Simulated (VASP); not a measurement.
A run of VASP 6.6.1 is set up as follows.

Contents of INCAR:

```
SYSTEM = Yb
ALGO = Normal ; EDIFF = 1E-6
ENCUT = 520 ; GGA = PE
ISIF = 2 ; ISMEAR = -1
LASPH = .True. ; LCHARG = .False.
LREAL = .False. ; LWAVE = .False.
NBANDS = 18 ; NELM = 100
PREC = Accurate ; SIGMA = 0.05
```

The input KPOINTS:

```
k-points
0
Gamma
  10 10 10
  0 0 0
```

POSCAR

```
Yb
1.0
    3.4539966166      0.0000000000      0.0000000000
    0.0000000000      3.4539966166      0.0000000000
    0.0000000000      0.0000000000      3.4539966166
Yb
1
Direct
    0.0000000000      0.0000000000      0.0000000000
```

Potentials or basis: VASP PAW PBE potentials, release 64 (Yb).

Run with:

```console
$ cat potpaw_PBE.64/Yb/POTCAR > POTCAR
$ mpirun -np 1 vasp_std > vasp.out
```

Problem. Predict the pressure.

Solution. -0.4 GPa.

Problem. Estimate the band gap on the k mesh.

Solution. Zero (bands 12 and 13 overlap by 0.79 eV).

Caveat: spin-orbit coupling is left out, which moves the levels of the heavy elements. Spin polarisation is off, so any magnetic state and its effect on volume and gap are missing.

The PBE single point behind this took 5.2 min of wall time on one MPI rank of Intel Xeon 8259CL. The host was shared with other jobs, which can slow a run.
